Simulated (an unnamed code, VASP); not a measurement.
## One calculation of MgO2, two programs

The input POSCAR:

```
MgO2
1.0
    3.9549430000      0.0000000000      0.0000000000
    2.6526461039      2.9334353207      0.0000000000
    2.6526442147      1.1776398487      2.6866754735
Mg O
1 2
Direct
    0.0216300000      0.9813700000      0.9766600000
    0.4171200000      0.4242900000      0.4402600000
    0.5692500000      0.5491200000      0.5730400000
```

Contents of INCAR.step1:

```
SYSTEM = MgO2
  ALGO = Normal
  EDIFF = 1E-5
  ENCUT = 920
  GGA = PE
  GGA_COMPAT = .FALSE.
  ISMEAR = 1
  LASPH = .TRUE.
  LCHARG = .FALSE.
  LREAL = .FALSE.
  LWAVE = .TRUE.
  NBANDS = 18
  NELM = 120
  PREC = Accurate
  SIGMA = 0.1
```

File INCAR.step2:

```
SYSTEM = MgO2
  ALGO = Normal
  EDIFF = 1E-6
  ENCUT = 920
  GGA_COMPAT = .FALSE.
  ISIF = 2
  ISMEAR = 1
  ISTART = 1
  LASPH = .TRUE.
  LCHARG = .FALSE.
  LMIXTAU = .TRUE.
  LREAL = .FALSE.
  LWAVE = .FALSE.
  METAGGA = R2SCAN
  NBANDS = 18
  NELM = 120
  PREC = Accurate
  SIGMA = 0.1
```

KPOINTS

```
k-points
0
G
  3 3 3
  0 0 0
```

Input for the unnamed code:

```yaml
crystal:
  lattice:
    - [3.954943, 0.0, 0.0]
    - [2.652646103903368, 2.93343532069403, 0.0]
    - [2.6526442147131193, 1.1776398487123507, 2.6866754735192284]
  atoms:
    - { symbol: Mg, position: [0.021630000000000066, 0.98137, 0.97666] }
    - { symbol: O, position: [0.41712, 0.42429000000000006, 0.44026000000000004] }
    - { symbol: O, position: [0.56925, 0.54912, 0.57304] }
kpoints:
  mp_grid:
    grid: [3, 3, 3]
hamiltonian:
  xc: r2scan
scf:
  n_extra_bands: 12
  convergence:
    dr2_threshold: 1.0e-09
  lower_state_search: "off"
  mixing:
    algorithm: broyden
    preconditioner: local_kerker
  occupations:
    method: methfessel_paxton
output:
  forces: true
```

Alike in both runs: task single point; functional r2SCAN; k mesh 3 × 3 × 3; no spin polarisation.

|  | VASP | unnamed code |
| --- | --- | --- |
| version | VASP 6.6.1 | unnamed code |
| potentials or method | VASP PAW PBE potentials, release 64 (Mg_sv, O) | plane waves, PAW |
| plane-wave cutoff (eV) | 920 | 500 |
| occupations | methfessel-paxton of order 1, width 0.1 eV | methfessel-paxton of order 1 |
| valence electrons in the cell | 22 | 22 |

```csv
,VASP,unnamed code,unnamed code less VASP
rms of the force components (eV/Å),0.855,0.743,-0.1126
```

VASP's potentials were made for PBE, not for r2SCAN. Atom by atom the forces differ by 0.119 eV/Å (rms over components).

The k mesh is coarse, so the values compare programs but aren't converged.
